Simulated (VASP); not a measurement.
A run of VASP 6.6.1:

INCAR

```
  PREC = Accurate
  ENCUT = 500
  EDIFF = 1E-6
  ISMEAR = -1
  SIGMA = 0.05
  LREAL = False
  LASPH = True
  NELM = 200
  ALGO = Normal
  ISIF = 2
  LWAVE = False
  LCHARG = False
  ISPIN = 2
  MAGMOM = 1.6 0
  LORBIT = 11
  NUPDOWN = 1.6
  LMAXMIX = 4
  GGA = PS
  NBANDS = 23
  GGA_COMPAT = False
```

Contents of KPOINTS:

```
regular mesh
0
Gamma
  14 14 14
```

Contents of POSCAR:

```
VAu
1.0
    1.4104010158      0.8142954061      4.6110877943
   -1.4104010158      0.8142954061      4.6110877943
    0.0000000000     -1.6285908123      4.6110877943
V Au
1 1
Direct
    0.5000000000      0.5000000000      0.5000000000
    0.0000000000      0.0000000000      0.0000000000
```

Potentials or basis: VASP PAW PBE potentials, release 64 (V_sv, Au).

Command:

```bash
$ cat potpaw_PBE.64/V_sv/POTCAR potpaw_PBE.64/Au/POTCAR > POTCAR
$ mpirun -np 1 vasp_std > vasp.out
```

Hardware: 1 thread of Oxide Virtual Turin-like Processor, on a shared host.

Question: How long does it take, and how much memory?

Answer: Run time: 10 min on 1 thread of Oxide Virtual Turin-like Processor, on a shared host, peak memory 0.45 GiB. Counts: scf iterations 13, k points 288.
